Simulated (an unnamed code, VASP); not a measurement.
Al2Cu in VASP and in the unnamed code

INCAR

```
PREC = Accurate
ENCUT = 520
EDIFF = 1E-7
ISMEAR = 0
SIGMA = 0.15
LREAL = F
LASPH = T
NELM = 100
ALGO = Fast
ISIF = 2
LWAVE = F
LCHARG = F
GGA = PE
NBANDS = 16
```

File KPOINTS:

```
regular mesh
0
Gamma
  10 10 14
```

Contents of POSCAR:

```
Al2Cu
1.0
    4.3135000000      0.0000000000      0.0000000000
    0.0000000000      4.3135000000      0.0000000000
    0.0000000000      0.0000000000      2.9617000000
Al Cu
2 1
Direct
    0.5000000000      0.0000000000      0.5000000000
    0.0000000000      0.5000000000      0.5000000000
    0.0000000000      0.0000000000      0.0000000000
```

Input for the unnamed code:

```yaml
crystal:
  lattice:
    - [4.3135, 0.0, 0.0]
    - [0.0, 4.3135, 0.0]
    - [0.0, 0.0, 2.9617]
  atoms:
    - { symbol: Al, position: [0.5, 0.0, 0.5] }
    - { symbol: Al, position: [0.0, 0.5, 0.5] }
    - { symbol: Cu, position: [0.0, 0.0, 0.0] }
basis:
  ecutwfc: 520.0
kpoints:
  mp_grid: { grid: [10, 10, 14] }
hamiltonian:
  xc: pbe
  pseudopotentials: { kind: paw, paw: { folder: soft_1 } }
scf:
  occupations: { method: gaussian, width: 0.15 }
output:
  forces: true
  stress: true
  eigenvalues: true
```

Alike in both runs: task single point; functional PBE; k mesh 10 × 10 × 14; occupations gaussian, width 0.15 eV; no spin polarisation.

```csv
,VASP,unnamed code
version,VASP 6.6.1,unnamed code
potentials or method,"VASP PAW PBE potentials, release 64 (Al, Cu)","scalar-relativistic, plane waves, PAW"
plane-wave cutoff (eV),520,520
valence electrons in the cell,17,25
```

VASP gave:

- gap on the k mesh at the Fermi level (eV): none
- pressure (GPa): -7.8
- traceless stress, the component that is largest in VASP (GPa): 0.13

Task: What did the unnamed code give for the same quantities?

Result: gap on the k mesh at the Fermi level (eV): none; pressure (GPa): -7.8; traceless stress, the component that is largest in VASP (GPa): 0.15.

A gap of «none» marks a metal or a gap that the smearing closes. VASP's potentials hold 17 valence electrons a cell and the unnamed code's 25, so a difference there can come from the potentials and not from the codes.

Cost of the runs:

|  | VASP | unnamed code |
| --- | --- | --- |
| wall time | not given | 17 s |
| run on | 1 core | 2 threads |
| processor | Intel Xeon Platinum 8559C (Emerald Rapids) | Arm Neoverse N1 |
| launch command | `mpirun -np 1 vasp_std > vasp.out` | `dft run input.yaml --threads 2 --pin off --max-ram 4096MiB --backend cpu --events-out ev --progress --plain --runs-dir out` |

Each time is that of a single run on a host shared with other jobs, which can slow it. A time includes anything else that the run computed. The unnamed code was a development build.
